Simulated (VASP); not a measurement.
Input of a VASP 6.6.1 run:

The input INCAR:

```
PREC     = Accurate       # precision mode
ENCUT    = 520            # plane-wave cutoff, eV
EDIFF    = 1E-6           # SCF threshold, eV
ISMEAR   = 0              # smearing method
SIGMA    = 0.1            # smearing width, eV
LREAL    = F              # projectors in reciprocal space
LASPH    = T              # aspherical terms in the spheres
NELM     = 100            # most SCF steps
ALGO     = Normal         # electronic algorithm
ISIF     = 2              # what is computed and relaxed
LWAVE    = F              # write WAVECAR
LCHARG   = F              # write CHGCAR
GGA      = PE             # functional
NBANDS   = 19             # bands
```

File KPOINTS:

```
Automatic mesh
0
Gamma
  6 6 6
```

Contents of POSCAR:

```
CaRe2
1.0
    0.0000000000      3.0317037914      3.0317037914
    3.0317037914      0.0000000000      3.0317037914
    3.0317037914      3.0317037914      0.0000000000
Ca Re
1 2
Direct
    0.0000000000      0.0000000000      0.0000000000
    0.2500000000      0.2500000000      0.2500000000
    0.7500000000      0.7500000000      0.7500000000
```

Potentials or basis: VASP PAW PBE potentials, release 64 (Ca_sv, Re).

Command:

```sh
$ cat potpaw_PBE.64/Ca_sv/POTCAR potpaw_PBE.64/Re/POTCAR > POTCAR
$ mpirun -np 1 vasp_std > vasp.out
```

Task: What does it give for the band gap on the k mesh?

Result: Zero (bands 12 and 13 overlap by 1.72 eV).

Task: Estimate the pressure.

Result: 9.6 GPa.

Caveat: the cell stands under pressure; spin-orbit coupling is left out, which moves the levels of the heavy elements.

The PBE single point behind this (3 atoms in its input) took 10 s of wall time on one MPI rank of Intel Xeon 6975P-C (Granite Rapids). The host was shared, so the time is rough.
